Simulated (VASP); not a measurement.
Wanted: the native input for a VASP 6.6.1 run.

```
Task                   : relaxation of cell and atoms
Functional             : PBE
Potentials or basis    : VASP PAW PBE potentials, release 64 (Be, Zn, Se)
Cutoff                 : 600 eV
k mesh                 : 3 × 3 × 3
Occupations            : gaussian, width 0.15 eV
Spin                   : no spin polarisation
Dipole correction      : no
Further INCAR settings : ALGO = Normal; EDIFF = 1e-07; IBRION = 2; EDIFFG = -0.08; NSW = 36; ISIF = 3
```

The structure of Be3ZnSe4 lies in POSCAR:

```
Be3ZnSe4
1.0
   -3.4598829000      3.4598829000      3.4598829000
    3.4598829000     -3.4598829000      3.4598829000
    3.4598829000      3.4598829000     -3.4598829000
Be Zn Se
3 1 4
Direct
    0.0000000000      0.5000000000      0.5000000000
    0.5000000000      0.0000000000      0.5000000000
    0.5000000000      0.5000000000      0.0000000000
    0.0000000000      0.0000000000      0.0000000000
    0.5000000000      0.5000000000      0.5000000000
    0.0000000000      0.0000000000      0.5000000000
    0.0000000000      0.5000000000      0.0000000000
    0.5000000000      0.0000000000      0.0000000000
```

The cell was generated, and may not be a known phase.

The input as run:

INCAR

```
PREC = Accurate
ENCUT = 600
EDIFF = 1E-7
ISMEAR = 0
SIGMA = 0.15
LREAL = False
LASPH = True
NELM = 120
ALGO = Normal
ISIF = 3
LWAVE = False
LCHARG = False
GGA = PE
IBRION = 2
NSW = 36
EDIFFG = -0.08
GGA_COMPAT = False
NELMIN = 4
```

KPOINTS

```
Automatic mesh
0
Gamma
  3 3 3
```

Potentials or basis: VASP PAW PBE potentials, release 64 (Be, Zn, Se).

The run is started by

```console
$ cat potpaw_PBE.64/Be/POTCAR potpaw_PBE.64/Zn/POTCAR potpaw_PBE.64/Se/POTCAR > POTCAR
$ mpirun -np 1 vasp_std > vasp.out
```

Results of the run:

The relaxed volume is 15.99 Å³/atom, the relaxed cell is a = 5.498 Å, b = 5.498 Å, c = 5.498 Å, α = 109.47°, β = 109.47°, γ = 109.47° and the space group after relaxing (to 0.1 Å) is Im-3m (No. 229). The energy gained by relaxing is 212.1 meV/atom. The ionic steps are 3, the pressure after relaxing is -0.7 GPa and the band gap on the k mesh is zero (bands 21 and 22 overlap by 0.60 eV).

Caveat: the k points lie up to 0.47 Å⁻¹ apart in the final cell, too coarse for converged energies and pressures of a metal; the volume moved by over 15 % at a fixed basis, so the end points are rough; semilocal functionals underestimate gaps, and a narrow one can read as zero.

Wall time 68 s on 1 thread of Intel Xeon 8481C, on a shared host, peak memory 0.35 GiB.
